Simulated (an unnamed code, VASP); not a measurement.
## CaF2: VASP beside the unnamed code

Contents of INCAR:

```
PREC = Accurate
ENCUT = 520
EDIFF = 1E-7
ISMEAR = 0
SIGMA = 0.02
LREAL = False
LASPH = True
NELM = 80
ALGO = Normal
ISIF = 2
LWAVE = False
LCHARG = False
GGA = PE
NBANDS = 19
```

The input KPOINTS:

```
regular mesh
0
Gamma
  8 8 8
```

File POSCAR:

```
CaF2
1.0
    0.0000000000      2.7245038125      2.7245038125
    2.6835350625      0.0000000000      2.7245038125
    2.6835350625      2.7245038125      0.0000000000
Ca F
1 2
Direct
    0.0077668479     -0.0077668479     -0.0077668479
    0.2461165760      0.2538834240      0.2538834240
    0.7461165760      0.7538834240      0.7538834240
```

Input for the unnamed code:

```yaml
crystal:
  lattice:
    - [0.0, 2.7245038125, 2.7245038125]
    - [2.6835350625, 0.0, 2.7245038125]
    - [2.6835350625, 2.7245038125, 0.0]
  atoms:
    - { symbol: Ca, position: [0.0077668479, -0.0077668479, -0.0077668479] }
    - { symbol: F, position: [0.246116576, 0.253883424, 0.253883424] }
    - { symbol: F, position: [0.746116576, 0.753883424, 0.753883424] }
basis:
  ecutwfc: 420
kpoints:
  mp_grid: { grid: [8, 8, 8] }
hamiltonian:
  xc: pbe
scf:
  occupations: { method: gaussian, width: 0.02 }
output:
  forces: true
  stress: true
  eigenvalues: true
  populations: true
  write_density: true
  write_potential: true
  elf: true
  volumetric_format: npy
```

Alike in both runs: task single point; functional PBE; k mesh 8 × 8 × 8; occupations gaussian, width 0.02 eV; no spin polarisation.

|  | VASP | unnamed code |
| --- | --- | --- |
| version | VASP 6.6.1 | unnamed code |
| potentials or method | VASP PAW PBE potentials, release 64 (Ca_sv, F), cutoff 520 eV | scalar-relativistic, plane waves, PAW |
| valence electrons in the cell | 24 | 24 |

```csv
,VASP,unnamed code,unnamed code less VASP
gap on the k mesh at the Fermi level (eV),7.35,7.37,+0.024
least direct gap on the mesh (eV),7.60,7.62,+0.023
pressure (GPa),4.7,4.4,-0.33
"traceless stress, the component that is largest in VASP (GPa)",1.13,1.14,+0.017
rms of the force components (eV/Å),0.130,0.124,-0.0068
```

Atom by atom the forces differ by 0.007 eV/Å (rms over components).

How long it took:

|  | VASP | unnamed code |
| --- | --- | --- |
| wall time | not given | 7.9 s |
| run on | 1 core | 1 thread |
| processor | AMD EPYC 9R45 (Zen 5) | not recorded |
| launch command | `mpirun -np 1 vasp_std > vasp.out` | `dft run input.yaml --threads 1 --pin off --max-ram 1331MiB --backend cpu --events-out ev --progress --plain --runs-dir out` |

Each time is that of a single run on a host shared with other jobs, which can slow it. A time includes anything else that the run computed. The unnamed code was a development build. These times show the scale of the cost.
